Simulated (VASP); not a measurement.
Wanted: the native input for a VASP 6.6.1 run.

```yaml
Task: single point
Functional: r2SCAN
Potentials_or_basis: VASP PAW PBE potentials, release 64 (Cu_sv_GW, F)
Cutoff: 900 eV
k_mesh: 9 × 9 × 4
Occupations: fermi-dirac, width 0.02 eV
Spin: no spin polarisation
Dipole_correction: no
Further_INCAR_settings: ALGO = Normal; EDIFF = 1e-06; NBANDS = 34
```

The system is CuF.

```
Cu F
1.0
     3.54340    0.00000    0.00000
    -1.77170    3.06867    0.00000
     0.00000    0.00000    5.13285
Cu F
2 2
Direct
  0.33333 0.66667 0.25000
  0.66667 0.33333 0.75000
  0.66667 0.33333 0.25000
  0.33333 0.66667 0.75000
```

These files were run (other wordings do the same):

POSCAR

```
CuF
1.0
    3.5433985803      0.0000000000      0.0000000000
   -1.7716992901      3.0686731862      0.0000000000
    0.0000000000      0.0000000000      5.1328452006
Cu F
2 2
Direct
    0.3333333333      0.6666666667      0.2500000000
    0.6666666667      0.3333333333      0.7500000000
    0.6666666667      0.3333333333      0.2500000000
    0.3333333333      0.6666666667      0.7500000000
```

INCAR.step1

```
SYSTEM = CuF
PREC = Accurate
ENCUT = 900
ISMEAR = -1
SIGMA = 0.02
LREAL = .False.
LASPH = .True.
NELM = 120
NBANDS = 34
GGA = PE
ALGO = Normal
EDIFF = 1E-5
LWAVE = .True.
LCHARG = .False.
GGA_COMPAT = .False.
```

INCAR.step2

```
SYSTEM = CuF
PREC = Accurate
ENCUT = 900
EDIFF = 1E-6
ISMEAR = -1
SIGMA = 0.02
LREAL = .False.
LASPH = .True.
NELM = 120
ALGO = Normal
ISIF = 2
LWAVE = .False.
LCHARG = .False.
METAGGA = R2SCAN
LMIXTAU = .True.
NBANDS = 34
ISTART = 1
GGA_COMPAT = .False.
```

KPOINTS

```
regular mesh
0
Gamma
  9 9 4
  0 0 0
```

Potentials or basis: VASP PAW PBE potentials, release 64 (Cu_sv_GW, F).

Command:

```bash
$ cat potpaw_PBE.64/Cu_sv_GW/POTCAR potpaw_PBE.64/F/POTCAR > POTCAR
$ cp INCAR.step1 INCAR
$ mpirun -np 1 vasp_std > vasp.out
$ cp INCAR.step2 INCAR
$ mpirun -np 1 vasp_std > vasp.out
```

It gave:

The pressure is -2.5 GPa and the band gap on the k mesh is zero (bands 26 and 27 overlap by 0.05 eV).

Caveat: semilocal functionals underestimate gaps, and a narrow one can read as zero; the PAW data sets were made with another functional, which shifts forces and pressure a little.

Run time: 8.4 min on 1 thread of Intel(R) Xeon(R) Platinum 8259CL CPU @ 2.50GHz (Skylake/Cascade Lake) (shared host), peak memory 0.36 GiB.
